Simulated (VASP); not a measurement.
Wanted: the native input for a VASP 6.6.1 run.

- Task: single point
- Functional: PBE
- Potentials or basis: VASP PAW PBE potentials, release 64 (Ga_d, Te, As)
- Cutoff: 500 eV
- k mesh: 4 × 4 × 4
- Occupations: gaussian, width 0.1 eV
- Spin: no spin polarisation
- Dipole correction: no
- Further INCAR settings: ALGO = Normal; EDIFF = 1e-06; NBANDS = 29

The structure of Ga2TeAs2 lies in POSCAR:

```
Ga2TeAs2
1.0
    4.4428231400      0.0000000000      0.0000000000
    0.0000000000      4.4428231400      0.0000000000
    0.0000000000      0.0000000000      5.9698795200
Ga Te As
2 1 2
Direct
    0.5000000000      0.5000000000      0.7053193400
    0.5000000000      0.5000000000      0.2946806600
    0.0000000000      0.0000000000      0.0000000000
    0.5000000000      0.0000000000      0.5000000000
    0.0000000000      0.5000000000      0.5000000000
```

These files were run (other wordings do the same):

INCAR

```
SYSTEM = Ga2TeAs2
ALGO = Normal ; EDIFF = 1E-6
ENCUT = 500 ; GGA = PE
GGA_COMPAT = .FALSE. ; ISIF = 2
ISMEAR = 0 ; LASPH = .TRUE.
LCHARG = .TRUE. ; LELF = .TRUE.
LREAL = .FALSE. ; LVHAR = .TRUE.
LWAVE = .FALSE. ; NBANDS = 29
NELM = 120 ; PREC = Accurate
SIGMA = 0.1
```

KPOINTS

```
k-points
0
G
  4 4 4
  0 0 0
```

Potentials or basis: VASP PAW PBE potentials, release 64 (Ga_d, Te, As).

Run with:

```sh
$ cat potpaw_PBE.64/Ga_d/POTCAR potpaw_PBE.64/Te/POTCAR potpaw_PBE.64/As/POTCAR > POTCAR
$ mpirun -np 1 vasp_std > vasp.out
```

Results of the run:

```
Pressure               : 6.8 GPa
Largest force          : 3.431 eV/Å
Band gap on the k mesh : zero (band 21 reaches 5.20 eV, above the bottom of band 22 at 3.29 eV)
```

Caveat: spin-orbit coupling is left out, which moves the levels of the heavy elements; forces of over 1 eV/Å act on the atoms, so gaps and moduli don't describe the material at rest.

Run time: 67 s on 1 thread of AMD EPYC 7R43 64-Core Processor (Zen 3) (shared host), peak memory 0.2 GiB.
